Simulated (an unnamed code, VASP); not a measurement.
One calculation of Ga4P3N, two programs

INCAR

```
SYSTEM = Ga4P3N
  PREC = Accurate
  ENCUT = 520
  EDIFF = 1E-6
  ISMEAR = -1
  SIGMA = 0.02
  LREAL = .False.
  LASPH = .True.
  NELM = 150
  ALGO = Normal
  ISIF = 2
  LWAVE = .False.
  LCHARG = .False.
  MAGMOM = 0 0 0 0 0 0 0 0 0 0 0 0 0 0 0 0 0 0 0 0 0 0 0 0
  LORBIT = 11
  LSORBIT = .True.
  GGA_COMPAT = .False.
  LORBMOM = .True.
  GGA = PE
  NBANDS = 90
  KPAR = 4
```

The input KPOINTS:

```
regular mesh
0
Gamma
  12 12 2
  0 0 0
```

File POSCAR:

```
Ga4P3N
1.0
    3.6963030266      0.0000000000      0.0000000000
   -1.8481515133      3.2010923211      0.0000000000
    0.0000000000      0.0000000000     12.1433310832
N P Ga
1 3 4
Direct
    0.6666666667      0.3333333333     -0.0019828818
    0.6666666667      0.3333333333      0.4993524968
    0.3333333333      0.6666666667      0.7638192471
    0.3333333333      0.6666666667      0.2351551130
    0.6666666667      0.3333333333      0.8368383332
    0.6666666667      0.3333333333      0.3055698594
    0.3333333333      0.6666666667      0.5704213131
    0.3333333333      0.6666666667      0.0408265192
```

Input for the unnamed code:

```yaml
crystal:
  lattice:
    - [3.6963030266, 0.0, 0.0]
    - [-1.8481515133, 3.2010923211, 0.0]
    - [0.0, 0.0, 12.1433310832]
  atoms:
    - { symbol: "N", position: [0.6666666667, 0.3333333333, -0.0019828818] }
    - { symbol: P, position: [0.6666666667, 0.3333333333, 0.4993524968] }
    - { symbol: P, position: [0.3333333333, 0.6666666667, 0.7638192471] }
    - { symbol: P, position: [0.3333333333, 0.6666666667, 0.235155113] }
    - { symbol: Ga, position: [0.6666666667, 0.3333333333, 0.8368383332] }
    - { symbol: Ga, position: [0.6666666667, 0.3333333333, 0.3055698594] }
    - { symbol: Ga, position: [0.3333333333, 0.6666666667, 0.5704213131] }
    - { symbol: Ga, position: [0.3333333333, 0.6666666667, 0.0408265192] }
kpoints:
  mp_grid: { grid: [12, 12, 2] }
  band_path:
    path:
      - [0.0, 0.0, 0.0]
      - [0.5, 0.0, 0.0]
      - [0.3333333333, 0.3333333333, 0.0]
      - [0.0, 0.0, 0.5]
      - [0.5, 0.0, 0.5]
      - [0.3333333333, 0.3333333333, 0.5]
      - [0.0, 0.0833333333, 0.0]
    npoints: 1
hamiltonian:
  xc: pbe
scf:
  occupations: { method: fermi_dirac, width: 0.02 }
  n_extra_bands: 12
magnetization:
  noncollinear: true
  spin_orbit: true
output:
  forces: true
  stress: true
  eigenvalues: true
```

Alike in both runs: task single point; functional PBE; k mesh 12 × 12 × 2; occupations fermi-dirac, width 0.02 eV; non-collinear spin, spin-orbit coupling.

|  | VASP | unnamed code |
| --- | --- | --- |
| version | VASP 6.6.1 | unnamed code |
| potentials or method | VASP PAW PBE potentials, release 64 (N, P, Ga_d) | plane waves, PAW |
| plane-wave cutoff (eV) | 520 | 420 |
| valence electrons in the cell | 72 | 72 |

```csv
,VASP,unnamed code,unnamed code less VASP
pressure (GPa),3.0,3.0,+0.05
"traceless stress, the component that is largest in VASP (GPa)",0.16,0.15,-0.003
rms of the force components (eV/Å),0.041,0.044,+0.0032
```

Atom by atom the forces differ by 0.006 eV/Å (rms over components).

How long it took:

|  | unnamed code | VASP |
| --- | --- | --- |
| wall time | 10 s | not given |
| run on | 2 threads | 4 cores (one MPI rank each) |
| processor | AMD EPYC 7R13 (Zen 3) | Intel Xeon Platinum 8488C (Sapphire Rapids) |
| GPUs | 1 NVIDIA H100 GPU | none |
| launch command | not recorded | `mpirun -np 4 vasp_ncl > vasp.out` |

Each time is that of a single run on a host shared with other jobs, which can slow it. A time includes anything else that the run computed. The unnamed code was a development build.
